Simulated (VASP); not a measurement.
# Fe (P6_3/mmc) in VASP: a series of runs, part 2 of 3

VASP 6.6.1.

## Step 4: Electric field gradients, PBEsol (volume scaled by 0.96)

INCAR

```
  ALGO = Normal
  EDIFF = 1E-8
  ENCUT = 520
  GGA = PS
  ISIF = 2
  ISMEAR = -1
  LASPH = T
  LCHARG = F
  LEFG = T
  LREAL = F
  LWAVE = F
  NBANDS = 15
  NELM = 60
  PREC = Accurate
  SIGMA = 0.08
```

KPOINTS

```
k-points
0
Gamma
  17 17 10
```

POSCAR

```
Fe
1.0
    2.4012595311      0.0000000000      0.0000000000
   -1.2006297656      2.0795517550      0.0000000000
    0.0000000000      0.0000000000      3.7900100715
Fe
2
Direct
    0.3333333333      0.6666666667      0.2500000000
    0.6666666667      0.3333333333      0.7500000000
```

Potentials or basis: VASP PAW PBE potentials, release 64 (Fe).

Command:

```console
$ cat potpaw_PBE.64/Fe/POTCAR > POTCAR
$ mpirun -np 1 vasp_std > vasp.out
```

OUTCAR:

```text
EDIFF = 1E-8
   ENCUT = 520
   GGA = PS
   ISIF = 2
   ISMEAR = -1
   LASPH = T
   LREAL = F
   NELM = 60
   PREC = Accurate

 ion  position               nearest neighbor table
   1  0.333  0.667  0.250-   2 2.35   2 2.35   2 2.35   2 2.35   2 2.35   2 2.35
   2  0.667  0.333  0.750-   1 2.35   1 2.35   1 2.35   1 2.35   1 2.35   1 2.35

  LATTYP: Found a hexagonal cell.
 ALAT       =     2.4012595311
 C/A-ratio  =     1.5783425417

  Lattice vectors:

 A1 = (   2.4012595311,   0.0000000000,   0.0000000000)
 A2 = (  -1.2006297656,   2.0795517550,   0.0000000000)
 A3 = (   0.0000000000,   0.0000000000,   3.7900100715)

Analysis of symmetry for initial positions (statically):
=====================================================================
 Subroutine PRICEL returns:
 Original cell was already a primitive cell.

 Routine SETGRP: Setting up the symmetry group for a
[... 623 lines left out ...]
  energy-cutoff  :      520.00
  volume of cell :       18.93
      direct lattice vectors                 reciprocal lattice vectors
     2.401259531  0.000000000  0.000000000     0.416448113  0.240436430  0.000000000
    -1.200629766  2.079551755  0.000000000     0.000000000  0.480872860  0.000000000
     0.000000000  0.000000000  3.790010071     0.000000000  0.000000000  0.263851542

 POSITION                                       TOTAL-FORCE (eV/Angst)
 -----------------------------------------------------------------------------------
     -0.00000      1.38637      0.94750         0.000000      0.000000      0.000000
      1.20063      0.69318      2.84251        -0.000000      0.000000      0.000000
 -----------------------------------------------------------------------------------
    total drift:                                0.000000      0.000000     -0.000000

  FREE ENERGIE OF THE ION-ELECTRON SYSTEM (eV)
  ---------------------------------------------------
  free  energy   TOTEN  =       -17.8698843358 eV

  energy  without entropy=      -17.8196392714  energy(sigma->0) =      -17.84476180

 Electric field gradients (V/A^2)
---------------------------------------------------------------------
 ion       V_xx      V_yy      V_zz      V_xy      V_xz      V_yz
---------------------------------------------------------------------
   1       4.392     4.393    -8.785     0.001     0.000    -0.000
   2       4.392     4.393    -8.785     0.001    -0.000     0.000
---------------------------------------------------------------------

 Electric field gradients after diagonalization (V/A^2)
 (convention: |V_zz| > |V_xx| > |V_yy|)
----------------------------------------------------------------------
 ion       V_xx      V_yy      V_zz     asymmetry (V_yy - V_xx)/ V_zz
----------------------------------------------------------------------
   1       4.393     4.392    -8.785       0.000
   2       4.393     4.392    -8.785       0.000
----------------------------------------------------------------------

           NMR quadrupolar parameters

 Cq : quadrupolar parameter    Cq=e*Q*V_zz/h
 eta: asymmetry parameters     (V_yy - V_xx)/ V_zz
 Q  : nuclear electric quadrupole moment in mb (millibarn)
----------------------------------------------------------------------
 ion       Cq(MHz)       eta       Q (mb)
----------------------------------------------------------------------
   1      -0.021       0.000       1.000
   2      -0.021       0.000       1.000
----------------------------------------------------------------------
```

stdout:

```text
POSCAR found type information on POSCAR Fe
 POSCAR found :  1 types and       2 ions
 scaLAPACK will be used
 -----------------------------------------------------------------------------
|                                                                             |
|                                                                             |
|     You enforced a specific xc type in the INCAR file but a different       |
|     I HOPE YOU KNOW WHAT YOU ARE DOING!                                     |
|                                                                             |
 -----------------------------------------------------------------------------

 LDA part: xc-table for (Slater+PW92), standard interpolation
 POSCAR, INCAR and KPOINTS ok, starting setup
 FFT: planning ... GRIDC
 FFT: planning ... GRID_SOFT
 FFT: planning ... GRID
 WAVECAR not read
 entering main loop
ion   1

ion   2
```

Wall time 48 s (1 thread of Intel Xeon 6975P-C, shared host); peak memory 0.17 GiB.

Results:

```
Free energy            : -17.8699 eV
Pressure               : 12.5 GPa
Band gap on the k mesh : zero (band 8 reaches 8.55 eV, above the bottom of band 9 at 6.51 eV)
```

Levels at points of the mesh, in eV from the Fermi level:
| k point | band 6 | band 7 | band 8 | band 9 | band 10 | band 11 |
| --- | --- | --- | --- | --- | --- | --- |
| (0.00, 0.00, 0.00) | -1.33 | -1.33 | -0.95 | -0.95 | 0.56 | 0.79 |
| (0.00, 0.00, 0.50) | -1.99 | -1.99 | -1.99 | 0.36 | 0.36 | 0.36 |

Electric field gradients, principal values (V/Å²):
| atom | least | middle | greatest (by size) |
| --- | --- | --- | --- |
| 1 Fe | 4.392 | 4.393 | -8.785 |
| 2 Fe | 4.392 | 4.393 | -8.785 |

Caveat: without QUAD_EFG the Cq values of the log hold for a quadrupole moment of 1 mb, not for the nuclei; the PAW data sets were made with another functional, which shifts forces and pressure a little; the run has no spin polarisation.

## Step 5: Electric field gradients, PBEsol (zz strain of -3 %)

INCAR

```
  ALGO = Normal
  EDIFF = 1E-8
  ENCUT = 520
  GGA = PS
  ISIF = 2
  ISMEAR = -1
  LASPH = True
  LCHARG = False
  LEFG = True
  LREAL = False
  LWAVE = False
  NBANDS = 15
  NELM = 60
  PREC = Accurate
  SIGMA = 0.08
```

KPOINTS is that of step 4.

POSCAR

```
Fe
1.0
    2.4341575853      0.0000000000      0.0000000000
   -1.2170787927      2.1080423057      0.0000000000
    0.0000000000      0.0000000000      3.7266764359
Fe
2
Direct
    0.3333333333      0.6666666667      0.2500000000
    0.6666666667      0.3333333333      0.7500000000
```

Potentials or basis: VASP PAW PBE potentials, release 64 (Fe).

Command:

```console
$ cat potpaw_PBE.64/Fe/POTCAR > POTCAR
$ mpirun -np 1 vasp_std > vasp.out
```

OUTCAR:

```text
EDIFF = 1E-8
   ENCUT = 520
   GGA = PS
   ISIF = 2
   ISMEAR = -1
   LASPH = True
   LREAL = False
   NELM = 60
   PREC = Accurate

 ion  position               nearest neighbor table
   1  0.333  0.667  0.250-   2 2.33   2 2.33   2 2.33   2 2.33   2 2.33   2 2.33
   2  0.667  0.333  0.750-   1 2.33   1 2.33   1 2.33   1 2.33   1 2.33   1 2.33

  LATTYP: Found a hexagonal cell.
 ALAT       =     2.4341575853
 C/A-ratio  =     1.5309922654

  Lattice vectors:

 A1 = (   2.4341575853,   0.0000000000,   0.0000000000)
 A2 = (  -1.2170787927,   2.1080423057,   0.0000000000)
 A3 = (   0.0000000000,   0.0000000000,   3.7266764359)

Analysis of symmetry for initial positions (statically):
=====================================================================
 Subroutine PRICEL returns:
 Original cell was already a primitive cell.

 Routine SETGRP: Setting up the symmetry group for a
[... 623 lines left out ...]
  energy-cutoff  :      520.00
  volume of cell :       19.12
      direct lattice vectors                 reciprocal lattice vectors
     2.434157585  0.000000000  0.000000000     0.410819746  0.237186891  0.000000000
    -1.217078793  2.108042306  0.000000000     0.000000000  0.474373781  0.000000000
     0.000000000  0.000000000  3.726676436     0.000000000  0.000000000  0.268335611

 POSITION                                       TOTAL-FORCE (eV/Angst)
 -----------------------------------------------------------------------------------
     -0.00000      1.40536      0.93167        -0.000000     -0.000000      0.000000
      1.21708      0.70268      2.79501         0.000000      0.000000      0.000000
 -----------------------------------------------------------------------------------
    total drift:                                0.000000     -0.000000     -0.000000

  FREE ENERGIE OF THE ION-ELECTRON SYSTEM (eV)
  ---------------------------------------------------
  free  energy   TOTEN  =       -17.8607809742 eV

  energy  without entropy=      -17.8104209006  energy(sigma->0) =      -17.83560094

 Electric field gradients (V/A^2)
---------------------------------------------------------------------
 ion       V_xx      V_yy      V_zz      V_xy      V_xz      V_yz
---------------------------------------------------------------------
   1       8.129     8.129   -16.258     0.000     0.000    -0.000
   2       8.129     8.129   -16.258     0.000    -0.000     0.000
---------------------------------------------------------------------

 Electric field gradients after diagonalization (V/A^2)
 (convention: |V_zz| > |V_xx| > |V_yy|)
----------------------------------------------------------------------
 ion       V_xx      V_yy      V_zz     asymmetry (V_yy - V_xx)/ V_zz
----------------------------------------------------------------------
   1       8.129     8.129   -16.258       0.000
   2       8.129     8.129   -16.258       0.000
----------------------------------------------------------------------

           NMR quadrupolar parameters

 Cq : quadrupolar parameter    Cq=e*Q*V_zz/h
 eta: asymmetry parameters     (V_yy - V_xx)/ V_zz
 Q  : nuclear electric quadrupole moment in mb (millibarn)
----------------------------------------------------------------------
 ion       Cq(MHz)       eta       Q (mb)
----------------------------------------------------------------------
   1      -0.039       0.000       1.000
   2      -0.039       0.000       1.000
----------------------------------------------------------------------
```

OSZICAR:

```text
N       E                     dE             d eps       ncg     rms          rms(c)
DAV:   1     0.751042381300E+02    0.75104E+02   -0.72705E+03  6068   0.146E+03
DAV:   2    -0.192775985839E+02   -0.94382E+02   -0.84584E+02  5940   0.247E+02
DAV:   3    -0.212518415160E+02   -0.19742E+01   -0.19039E+01  7277   0.516E+01
DAV:   4    -0.212638114975E+02   -0.11970E-01   -0.11968E-01  7011   0.342E+00
DAV:   5    -0.212639642012E+02   -0.15270E-03   -0.15270E-03  7347   0.385E-01    0.197E+01
DAV:   6    -0.180590490334E+02    0.32049E+01   -0.12193E+01  6591   0.760E+01    0.193E+00
DAV:   7    -0.179048753352E+02    0.15417E+00   -0.71791E-01  7039   0.166E+01    0.109E+00
DAV:   8    -0.178745416565E+02    0.30334E-01   -0.40939E-03  8898   0.980E-01    0.542E-01
DAV:   9    -0.178607601158E+02    0.13782E-01   -0.24072E-03  8791   0.593E-01    0.630E-02
DAV:  10    -0.178607943489E+02   -0.34233E-04   -0.16340E-04  7448   0.219E-01    0.369E-02
DAV:  11    -0.178607806041E+02    0.13745E-04   -0.11653E-05  7767   0.766E-02    0.296E-03
DAV:  12    -0.178607806580E+02   -0.53809E-07   -0.59776E-07  7130   0.106E-02    0.187E-03
DAV:  13    -0.178607808166E+02   -0.15863E-06   -0.14214E-08  5784   0.173E-03    0.514E-04
DAV:  14    -0.178607809779E+02   -0.16135E-06   -0.11708E-09  3551   0.426E-04    0.524E-05
DAV:  15    -0.178607809742E+02    0.37301E-08   -0.15668E-10  3355   0.150E-04
   1 F= -.17860781E+02 E0= -.17835601E+02  d E =-.503601E-01
```

stdout:

```text
POSCAR found type information on POSCAR Fe
 POSCAR found :  1 types and       2 ions
 scaLAPACK will be used
 -----------------------------------------------------------------------------
|                                                                             |
|                                                                             |
|     You enforced a specific xc type in the INCAR file but a different       |
|     I HOPE YOU KNOW WHAT YOU ARE DOING!                                     |
|                                                                             |
 -----------------------------------------------------------------------------

 LDA part: xc-table for (Slater+PW92), standard interpolation
 POSCAR, INCAR and KPOINTS ok, starting setup
 FFT: planning ... GRIDC
 FFT: planning ... GRID_SOFT
 FFT: planning ... GRID
 WAVECAR not read
 entering main loop
ion   1

ion   2
```

Wall time 44 s (1 thread of Intel Xeon 6975P-C, shared host); peak memory 0.17 GiB.

Results:

```
Free energy            : -17.8608 eV
Pressure               : 9.3 GPa
Band gap on the k mesh : zero (band 8 reaches 8.32 eV, above the bottom of band 9 at 6.34 eV)
```

Stress tensor (GPa, compression positive):
```
 3.67  0.00  0.00
 0.00  3.67  0.00
 0.00  0.00 20.59
```

Electric field gradients, principal values (V/Å²):
```tsv
atom	least	middle	greatest (by size)
1 Fe	8.129	8.129	-16.258
2 Fe	8.129	8.129	-16.258
```

Caveat: the cell differs from its parent crystal (zz strain of -3 %); without QUAD_EFG the Cq values of the log hold for a quadrupole moment of 1 mb, not for the nuclei; the PAW data sets were made with another functional, which shifts forces and pressure a little; the run has no spin polarisation. Spin polarisation is off, so any magnetic state and its effect on volume and gap are missing.

(Continued in part 3 of 3.)
